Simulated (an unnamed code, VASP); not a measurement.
## Hf in VASP and in the unnamed code

```
Hf
1.0
     0.00000    2.24220    2.22000
     2.24220    0.00000    2.22000
     2.24220    2.24220    0.00000
Hf
1
Cartesian
  0.0000 0.0000 0.0000
```

Change from the starting cell: equal xx and yy strain of +1 %.

Alike in both runs: task single point; functional PBEsol; k mesh 16 × 16 × 16; occupations fermi-dirac, width 0.03 eV; no spin polarisation.

|  | VASP | unnamed code |
| --- | --- | --- |
| version | VASP 6.6.1 | unnamed code |
| potentials or method | VASP PAW PBE potentials, release 64 (Hf_pv), cutoff 520 eV | all-electron LAPW, scalar-relativistic |

```csv
,VASP,unnamed code,unnamed code less VASP
pressure (GPa),-4.0,-3.5,+0.43
"traceless stress, the component that is largest in VASP (GPa)",0.10,0.09,-0.011
```

VASP's potentials were made for PBE, not for PBEsol. The unnamed code ran all-electron here, and VASP with PAW potentials.

Neither program's run includes spin-orbit coupling.

Run times:

|  | VASP | unnamed code |
| --- | --- | --- |
| wall time | not given | 29 s |
| run on | 1 core | 1 thread |
| processor | Intel Xeon Platinum 8259CL (Skylake/Cascade Lake) | Intel Xeon 6975P-C (Granite Rapids) |
| launch command | `mpirun -np 1 vasp_std > vasp.out` | `dft run input.yaml --threads 1 --pin off --max-ram 3072MiB --backend cpu --events-out ev --progress --plain --runs-dir out` |

Each run was timed once on a shared host, so it is rough. A run may also have computed things that aren't shown. The unnamed code was a development build. These times show the scale of the cost.
